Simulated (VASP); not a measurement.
S: single point with PBE

Crystal: S.

```
CELL_PARAMETERS angstrom
0.00000 2.91542 2.91542
2.91542 0.00000 2.91542
2.91542 2.91542 0.00000
ATOMIC_POSITIONS crystal
S 0.00000 0.00000 0.00000
S 0.25000 0.25000 0.25000
```

This isn't the form of S at room conditions, which is orthorhombic, of S8 rings.

```json
{
  "Program": "VASP 6.6.1",
  "Task": "single point",
  "Functional": "PBE",
  "Potentials or basis": "VASP PAW PBE potentials, release 64 (S)",
  "Cutoff": "520 eV",
  "k mesh": "32 × 32 × 32",
  "Occupations": "fermi-dirac, width 0.0612256 eV",
  "Spin": "no spin polarisation",
  "Dipole correction": "no",
  "Further INCAR settings": "ALGO = Normal; EDIFF = 1e-06; NBANDS = 13"
}
```

```json
{
 "Pressure": "-1.0 GPa",
 "Band gap on the k mesh": "zero (bands 6 and 7 overlap by 1.12 eV)"
}
```

Levels at points of the mesh, in eV from the Fermi level:
| k point | band 3 | band 4 | band 5 | band 6 | band 7 | band 8 | band 9 | band 10 |
| --- | --- | --- | --- | --- | --- | --- | --- | --- |
| (0.00, 0.00, 0.00) | -3.73 | -3.73 | -3.73 | -0.88 | -0.88 | -0.88 | 5.61 | 7.93 |
| (0.50, 0.00, 0.00) | -4.47 | -4.47 | -4.17 | 0.24 | 0.24 | 1.87 | 7.53 | 8.26 |
| (0.50, 0.50, 0.00) | -5.31 | -5.31 | -1.93 | -1.93 | 2.21 | 2.21 | 6.79 | 6.79 |

Run time: 6.8 min on 1 thread of Intel(R) Xeon(R) 6975P-C (Granite Rapids), with other jobs on the host, peak memory 0.51 GiB.
